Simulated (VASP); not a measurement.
# W (Fd-3m) in VASP: single point with PBE

Aim: the single point of W with PBE.

Everything below comes from runs of VASP 6.6.1. Logs are shortened: lines on timing, memory, paths and dates and some standing lists are left out, and cuts for length are marked.

### 1 The cell of the first run

It takes space group Fd-3m (No. 227, cubic). Conventional cell: a = 5.832 Å, b = 5.832 Å, c = 5.832 Å, α = 90.00°, β = 90.00°, γ = 90.00°. Within 3.3 Å of W (site symmetry -43m) lie 4 W at 2.53 Å.

This isn't the form of W at room conditions, which is bcc.

### 2 Single point, PBE, non-collinear spin, zero start, spin-orbit coupling

File INCAR:

```
SYSTEM = W
ALGO = Normal
EDIFF = 1E-6
ENCUT = 500
GGA = PE
GGA_COMPAT = .False.
ISIF = 2
ISMEAR = -1
LASPH = .True.
LCHARG = .True.
LMAXMIX = 4
LORBIT = 11
LORBMOM = .True.
LREAL = .False.
LSORBIT = .True.
LVHAR = .True.
LWAVE = .False.
MAGMOM = 0 0 0 0 0 0
NBANDS = 40
NELM = 200
PREC = Accurate
SIGMA = 0.1
```

File KPOINTS:

```
k-points
0
Gamma
  9 9 9
  0 0 0
```

File POSCAR:

```
W
1.0
    0.0000000000      2.9160588250      2.9160588250
    2.9160588250      0.0000000000      2.9160588250
    2.9160588250      2.9160588250      0.0000000000
W
2
Direct
    0.1250000000      0.1250000000      0.1250000000
    0.8750000000      0.8750000000      0.8750000000
```

Potentials or basis: VASP PAW PBE potentials, release 64 (W_sv).

Command:

```console
$ cat potpaw_PBE.64/W_sv/POTCAR > POTCAR
$ mpirun -np 1 vasp_ncl > vasp.out
```

OUTCAR:

```text
SYSTEM = W
   EDIFF = 1E-6
   ENCUT = 500
   GGA = PE
   ISIF = 2
   ISMEAR = -1
   LASPH = .True.
   LORBIT = 11
   LREAL = .False.
   LSORBIT = .True.
   NELM = 200
   PREC = Accurate

 ion  position               nearest neighbor table
   1  0.125  0.125  0.125-   2 2.53   2 2.53   2 2.53   2 2.53
   2  0.875  0.875  0.875-   1 2.53   1 2.53   1 2.53   1 2.53

  LATTYP: Found a face centered cubic cell.
 ALAT       =     5.8321176500

  Lattice vectors:

 A1 = (   0.0000000000,   2.9160588250,   2.9160588250)
 A2 = (   2.9160588250,   0.0000000000,   2.9160588250)
 A3 = (   2.9160588250,   2.9160588250,   0.0000000000)

Analysis of symmetry for initial positions (statically):
=====================================================================
 Subroutine PRICEL returns:
 Original cell was already a primitive cell.

 Routine SETGRP: Setting up the symmetry group for a
 face centered cubic supercell.

 Subroutine GETGRP returns: Found 48 space group operations
 (whereof 12 operations were pure point group operations)
 out of a pool of 48 trial point group operations.

The static configuration has the point symmetry D_3d.
 The point group associated with its full space group is O_h .

Analysis of symmetry for dynamics (positions and initial velocities):
=====================================================================
 Subroutine PRICEL returns:
 Original cell was already a primitive cell.

 Routine SETGRP: Setting up the symmetry group for a
 face centered cubic supercell.

 Subroutine GETGRP returns: Found 48 space group operations
 (whereof 12 operations were pure point group operations)
 out of a pool of 48 trial point group operations.

The dynamic configuration has the point symmetry D_3d.
 The point group associated with its full space group is O_h .

Analysis of structural, dynamic, and magnetic symmetry:
=====================================================================
 Subroutine PRICEL returns:
 Original cell was already a primitive cell.

 Routine SETGRP: Setting up the symmetry group for a
 face centered cubic supercell.

 Subroutine GETGRP returns: Found 48 space group operations
 (whereof 12 operations were pure point group operations)
 out of a pool of 48 trial point group operations.

The overall configuration has the point symmetry D_3d.
 The point group associated with its full space group is O_h .

 Subroutine INISYM returns: Found 48 space group operations
 (whereof 12 operations are pure point group operations),
 and found     1 'primitive' translations

----------------------------------------------------------------------------------------

                                     Primitive cell

  volume of cell :      49.5928

  direct lattice vectors                    reciprocal lattice vectors
     0.000000000  2.916058825  2.916058825    -0.171464305  0.171464305  0.171464305
     2.916058825  0.000000000  2.916058825     0.171464305 -0.171464305  0.171464305
     2.916058825  2.916058825  0.000000000     0.171464305  0.171464305 -0.171464305

  length of vectors
     4.123929939  4.123929939  4.123929939     0.296984888  0.296984888  0.296984888

  position of ions in fractional coordinates (direct lattice)
     0.125000000  0.125000000  0.125000000
     0.875000000  0.875000000  0.875000000

  ion indices of the primitive-cell ions
   primitive index   ion index
                 1           1
                 2           2

----------------------------------------------------------------------------------------

 KPOINTS: k-points

Automatic generation of k-mesh.
 Grid dimensions read from file:
 generate k-points for:    9    9    9

 Generating k-lattice:
[... 97 lines left out ...]
   NGX = 15   NGY = 15   NGZ = 15

 number of electron      28.0000000 magnetization       0.0000000      0.0000000      0.0000000

 number of electron      27.9999999 magnetization      -0.0000000     -0.0000000      0.0000000

 number of electron      27.9999999 magnetization       0.0000000     -0.0000000      0.0000000

 Free energy of the ion-electron system (eV)
  ---------------------------------------------------
  ext. energy  EPLUGINS =         0.00000000
  ---------------------------------------------------
  free energy    TOTEN  =       -22.35379641 eV

  energy without entropy =      -22.25470203  energy(sigma->0) =      -22.30424922

 E-fermi :   5.2066     XC(G=0): -10.7653

 val. band max:        5.2053406129   @ k =  -0.3333   0.2222   0.0000
 cond. band min:       5.2111584274   @ k =   0.3333   0.2222   0.0000
 fundamental gap:      0.0058178146
 Fermi energy:         5.2066367464

 k-point     1 :       0.0000    0.0000    0.0000
  band No.  band energies     occupation
      1     -67.9495      1.00000
      2     -67.9495      1.00000
      3     -67.6376      1.00000
      4     -67.6376      1.00000
      5     -38.2700      1.00000
      6     -38.2700      1.00000
[... 1021 lines left out ...]
     39      10.6089      0.00000
     40      10.6089      0.00000

 [... further k-points ...]

------------------------ aborting loop because EDIFF is reached ----------------------------------------

  FORCE on cell =-STRESS in cart. coord.  units (eV):
  Direction    XX          YY          ZZ          XY          YZ          ZX
  --------------------------------------------------------------------------------------
  -------------------------------------------------------------------------------------
  Total        0.1867301      0.1867301      0.1867301      0.0000000     -0.0000000      0.0000000
  in kB        6.0326213      6.0326213      6.0326213      0.0000000     -0.0000000      0.0000000
  external PRESSURE =       6.0326213 kB  Pullay stress =       0.0000000 kB

 VOLUME and BASIS-vectors are now :
 -----------------------------------------------------------------------------
  energy-cutoff  :      500.00
  volume of cell :       49.59
      direct lattice vectors                 reciprocal lattice vectors
     0.000000000  2.916058825  2.916058825    -0.171464305  0.171464305  0.171464305
     2.916058825  0.000000000  2.916058825     0.171464305 -0.171464305  0.171464305
     2.916058825  2.916058825  0.000000000     0.171464305  0.171464305 -0.171464305

 POSITION                                       TOTAL-FORCE (eV/Angst)
 -----------------------------------------------------------------------------------
      0.72901      0.72901      0.72901        -0.000000     -0.000000     -0.000000
      5.10310      5.10310      5.10310         0.000000      0.000000      0.000000
 -----------------------------------------------------------------------------------
    total drift:                               -0.000000      0.000000      0.000000

  FREE ENERGIE OF THE ION-ELECTRON SYSTEM (eV)
  ---------------------------------------------------
  free  energy   TOTEN  =       -22.3537964058 eV

  energy  without entropy=      -22.2547020252  energy(sigma->0) =      -22.30424922

 orbital moment (x)

 # of ion     p       d       tot
 ----------------------------------------
  1         0.000  -0.000  -0.000
  2         0.000   0.000   0.000
 ----------------------------------------
            0.000   0.000   0.000

 orbital moment (y)

 # of ion     p       d       tot
 ----------------------------------------
  1         0.000  -0.000  -0.000
  2         0.000  -0.000  -0.000
 ----------------------------------------
            0.000  -0.000  -0.000

 orbital moment (z)

 # of ion     p       d       tot
 ----------------------------------------
  1         0.000   0.000   0.000
  2         0.000   0.000   0.000
 ----------------------------------------
            0.000   0.000   0.000

 Spin-Orbit-Coupling matrix elements

 Ion:    1  E_soc:     -1.6973575
 l=   1
     0.0000000    -0.2410605    -0.2410605
    -0.2410605     0.0000000    -0.2410605
    -0.2410605    -0.2410605     0.0000000
 l=   2
     0.0000000    -0.0094207     0.0000000    -0.0094207    -0.0324117
    -0.0094207     0.0000000    -0.0243088    -0.0094207    -0.0081029
     0.0000000    -0.0243088     0.0000000    -0.0243088     0.0000000
    -0.0094207    -0.0094207    -0.0243088     0.0000000    -0.0081029
    -0.0324117    -0.0081029     0.0000000    -0.0081029     0.0000000
 l=   3
     0.0000000     0.0000000     0.0000000     0.0000000     0.0000000     0.0000000     0.0000000
     0.0000000     0.0000000     0.0000000     0.0000000     0.0000000     0.0000000     0.0000000
     0.0000000     0.0000000     0.0000000     0.0000000     0.0000000     0.0000000     0.0000000
     0.0000000     0.0000000     0.0000000     0.0000000     0.0000000     0.0000000     0.0000000
     0.0000000     0.0000000     0.0000000     0.0000000     0.0000000     0.0000000     0.0000000
     0.0000000     0.0000000     0.0000000     0.0000000     0.0000000     0.0000000     0.0000000
     0.0000000     0.0000000     0.0000000     0.0000000     0.0000000     0.0000000     0.0000000

 Ion:    2  E_soc:     -1.6973575
 l=   1
     0.0000000    -0.2410605    -0.2410605
    -0.2410605     0.0000000    -0.2410605
    -0.2410605    -0.2410605     0.0000000
 l=   2
     0.0000000    -0.0094207     0.0000000    -0.0094207    -0.0324117
    -0.0094207     0.0000000    -0.0243088    -0.0094207    -0.0081029
     0.0000000    -0.0243088     0.0000000    -0.0243088     0.0000000
    -0.0094207    -0.0094207    -0.0243088     0.0000000    -0.0081029
    -0.0324117    -0.0081029     0.0000000    -0.0081029     0.0000000
 l=   3
     0.0000000     0.0000000     0.0000000     0.0000000     0.0000000     0.0000000     0.0000000
     0.0000000     0.0000000     0.0000000     0.0000000     0.0000000     0.0000000     0.0000000
     0.0000000     0.0000000     0.0000000     0.0000000     0.0000000     0.0000000     0.0000000
     0.0000000     0.0000000     0.0000000     0.0000000     0.0000000     0.0000000     0.0000000
     0.0000000     0.0000000     0.0000000     0.0000000     0.0000000     0.0000000     0.0000000
     0.0000000     0.0000000     0.0000000     0.0000000     0.0000000     0.0000000     0.0000000
     0.0000000     0.0000000     0.0000000     0.0000000     0.0000000     0.0000000     0.0000000

 total charge

# of ion       s       p       d       tot
------------------------------------------
    1        2.525   6.125   3.559  12.210
    2        2.525   6.125   3.559  12.210
--------------------------------------------------
tot          5.051  12.250   7.119  24.420

 magnetization (x)

# of ion       s       p       d       tot
------------------------------------------
    1        0.000   0.000  -0.000  -0.000
    2       -0.000  -0.000  -0.000  -0.000
--------------------------------------------------
tot          0.000  -0.000  -0.000  -0.000

 magnetization (y)

# of ion       s       p       d       tot
------------------------------------------
    1        0.000   0.000  -0.000  -0.000
    2        0.000  -0.000  -0.000  -0.000
--------------------------------------------------
tot          0.000  -0.000  -0.000  -0.000

 magnetization (z)

# of ion       s       p       d       tot
------------------------------------------
    1        0.000   0.000  -0.000  -0.000
    2        0.000   0.000  -0.000  -0.000
--------------------------------------------------
tot          0.000   0.000  -0.000  -0.000
```

Wall time 2.1 min (1 thread of Intel Xeon Platinum 8488C (Sapphire Rapids), shared host); peak memory 0.32 GiB.

Results:

* Free energy: -22.3538 eV
* Pressure: 0.6 GPa
* Net moment: 0.00 μB per cell
* Valence electrons inside the program's atomic spheres: W 12.21

Moments on the atoms (μB; x, y, z):
```
W   0.00 0.00 0.00
W   0.00 0.00 0.00
```
